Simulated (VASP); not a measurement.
SnSe2, 3 atoms in the cell. The structure is trigonal, space group P-3m1 (No. 164). Conventional cell: a = 3.811 Å, b = 3.811 Å, c = 6.136 Å, α = 90.00°, β = 90.00°, γ = 120.00°. Within 3.5 Å of Sn (site symmetry -3m) lie 6 Se at 2.68 Å. Within 3.5 Å of Se (site symmetry 3m) lie 3 Sn at 2.68 Å. 

```yaml
Program: VASP 6.6.1
Task: relaxation of cell and atoms
Functional: RPBE
Potentials_or_basis: VASP PAW PBE potentials, release 64 (Sn_d, Se)
Cutoff: 500 eV
k_mesh: 6 × 6 × 4
Occupations: gaussian, width 0.01 eV
Spin: no spin polarisation
Dipole_correction: no
Further_INCAR_settings: ALGO = Normal; EDIFF = 1e-07; IBRION = 2; EDIFFG = -0.05; NSW = 80; ISIF = 3
```

Potentials or basis: VASP PAW PBE potentials, release 64 (Sn_d, Se).

Launch:

```bash
$ cat potpaw_PBE.64/Sn_d/POTCAR potpaw_PBE.64/Se/POTCAR > POTCAR
$ mpirun -np 1 vasp_std > vasp.out
```

Hardware: 1 thread of Intel Xeon 8481C, with other jobs on the host.

Problem. How long does it take, and how much memory?

Solution. It took 4.1 min on 1 thread of Intel Xeon 8481C (shared host), peak memory 0.21 GiB. Counts: scf iterations 158, k points 24, ion steps 15.
